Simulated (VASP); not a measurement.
A run of VASP 6.6.1 is set up as follows.

INCAR

```
SYSTEM = Li
ALGO = Normal
EDIFF = 1E-8
ENCUT = 520
GGA = PE
ISIF = 2
ISMEAR = -1
LASPH = .True.
LCHARG = .False.
LEFG = .True.
LREAL = .False.
LWAVE = .False.
NBANDS = 10
NELM = 100
PREC = Accurate
SIGMA = 0.05
```

Contents of KPOINTS:

```
k-points
0
Gamma
  16 16 9
  0 0 0
```

The input POSCAR:

```
Li
1.0
    2.9925989419      0.0000000000      0.0000000000
   -1.4962994710      2.5916667070      0.0000000000
    0.0000000000      0.0000000000      4.8940973478
Li
2
Direct
    0.3333333333      0.6666666667      0.2500000000
    0.6666666667      0.3333333333      0.7500000000
```

Potentials or basis: VASP PAW PBE potentials, release 64 (Li_sv).

Command:

```sh
$ cat potpaw_PBE.64/Li_sv/POTCAR > POTCAR
$ mpirun -np 1 vasp_std > vasp.out
```

**Question.** What does it give for the band gap on the k mesh?

**Answer.** Zero (bands 3 and 4 overlap by 4.09 eV).

Time and hardware: the VASP run behind this (2 atoms in its input) took 58 s of wall time on one MPI rank of virtual AMD Turin. The host was shared, so the time is rough.
